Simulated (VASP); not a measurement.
Wanted: the native input for a VASP 6.6.1 run.

```
Task                   : single point
Functional             : RPBE
Potentials or basis    : VASP PAW PBE potentials, release 64 (Ba_sv, Ti_sv, O_h)
Cutoff                 : 1340 eV
k mesh                 : 4 × 4 × 4, shifted
Occupations            : gaussian, width 0.01 eV
Spin                   : no spin polarisation
Dipole correction      : no
Further INCAR settings : ALGO = Normal; EDIFF = 1e-06; NBANDS = 28
```

The structure of BaTiO3 lies in POSCAR:

```
BaTiO3
1.0
    2.8273665000      1.6323808099      2.3183933333
   -2.8273665000      1.6323808099      2.3183933333
    0.0000000000     -3.2647616197      2.3183933333
Ba Ti O
1 1 3
Direct
    0.0000000000      0.0000000000      0.0000000000
    0.4845003333      0.4845003333      0.4845003333
    0.5086005000      0.5086005000      0.0175000000
    0.0175000000      0.5086005000      0.5086005000
    0.5086005000      0.0175000000      0.5086005000
```

These files were run (other wordings do the same):

INCAR

```
SYSTEM = BaTiO3
PREC = Accurate ; ENCUT = 1340
EDIFF = 1E-6 ; ISMEAR = 0
SIGMA = 0.01 ; LREAL = .False.
LASPH = .True. ; NELM = 120
ALGO = Normal ; ISIF = 2
LWAVE = .False. ; LCHARG = .False.
GGA = RP ; NBANDS = 28
GGA_COMPAT = .False.
```

KPOINTS

```
Automatic mesh
0
Gamma
  4 4 4
  0.5 0.5 0.5
```

Potentials or basis: VASP PAW PBE potentials, release 64 (Ba_sv, Ti_sv, O_h).

Command:

```console
$ cat potpaw_PBE.64/Ba_sv/POTCAR potpaw_PBE.64/Ti_sv/POTCAR potpaw_PBE.64/O_h/POTCAR > POTCAR
$ mpirun -np 1 vasp_std > vasp.out
```

Results of the run:

```
Pressure               : 10.9 GPa
Largest force          : 0.230 eV/Å
Band gap on the k mesh : 2.81 eV (least direct gap 3.10 eV)
```

Caveat: the cell stands under pressure; the PAW data sets were made with another functional, which shifts forces and pressure a little; spin-orbit coupling is left out, which moves the levels of the heavy elements; a shifted mesh leaves out Γ, where band edges can lie.

It took 92 s on 1 thread of Intel(R) Xeon(R) Platinum 8259CL CPU @ 2.50GHz (Skylake/Cascade Lake), on a shared host, peak memory 0.37 GiB.
